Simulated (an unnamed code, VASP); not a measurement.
# One calculation of Li4TaO, two programs

```
Li Ta O
1.0
    -2.95161    2.95161    2.54564
     2.95161   -2.95161    2.54564
     2.95161    2.95161   -2.54564
Li Ta O
4 1 1
Direct
  0.91998 0.41998 0.83995
  0.58002 0.08002 0.16005
  0.08002 0.91998 0.50000
  0.41998 0.58002 0.50000
  0.50000 0.50000 0.00000
  0.00000 0.00000 0.00000
```

Change from the starting cell: species swapped into the Zr4FeNi type (I422, No. 97).

Alike in both runs: task single point; functional PBE; k mesh 4 × 4 × 4; occupations gaussian, width 0.1 eV; collinear spin.

|  | VASP | unnamed code |
| --- | --- | --- |
| version | VASP 6.6.1 | unnamed code |
| potentials or method | VASP PAW PBE potentials, release 64 (Li_sv, Ta_sv_GW, O) | scalar-relativistic, plane waves, PAW |
| plane-wave cutoff (eV) | 880 | 420 |
| valence electrons in the cell | 31 | 31 |

The unnamed code gave:

| Quantity | Value |
| --- | --- |
| gap on the k mesh at the Fermi level (eV) | none |
| pressure (GPa) | 0.8 |
| traceless stress, the component that is largest in VASP (GPa) | -16.62 |
| rms of the force components (eV/Å) | 0.160 |
| net moment per atom (μB) | 0.51 |
| size of the moment on the site where the two differ most (μB) | 1.38 |

**Question.** Estimate VASP's values.

**Answer.** gap on the k mesh at the Fermi level (eV): none; pressure (GPa): 0.8; traceless stress, the component that is largest in VASP (GPa): -16.58; rms of the force components (eV/Å): 0.159; net moment per atom (μB): 0.51; size of the moment on the site where the two differ most (μB): 1.75.

Site moments also hang on the region over which each program counts them. Atom by atom the forces differ by 0.001 eV/Å (rms over components). A gap of «none» marks a metal or a gap that the smearing closes. The functional is the same, so the differences come from potentials, cutoffs and numerics.

The k mesh is coarse, so the values compare programs but aren't converged. Neither program's run includes spin-orbit coupling.

Time and hardware:

|  | VASP | unnamed code |
| --- | --- | --- |
| wall time | not given | 10 s |
| run on | 1 core | 1 thread |
| processor | Intel Xeon Platinum 8375C (Ice Lake) | Intel Xeon Platinum 8259CL (Skylake/Cascade Lake) |
| launch command | `mpirun -np 1 vasp_std > vasp.out` | `dft run input.yaml --threads 1 --pin off --max-ram 2560MiB --backend cpu --events-out ev --progress --plain --runs-dir out` |

Each run was timed once on a host shared with other jobs, which can slow it. A run may also have computed things that aren't shown. The unnamed code was a development build.
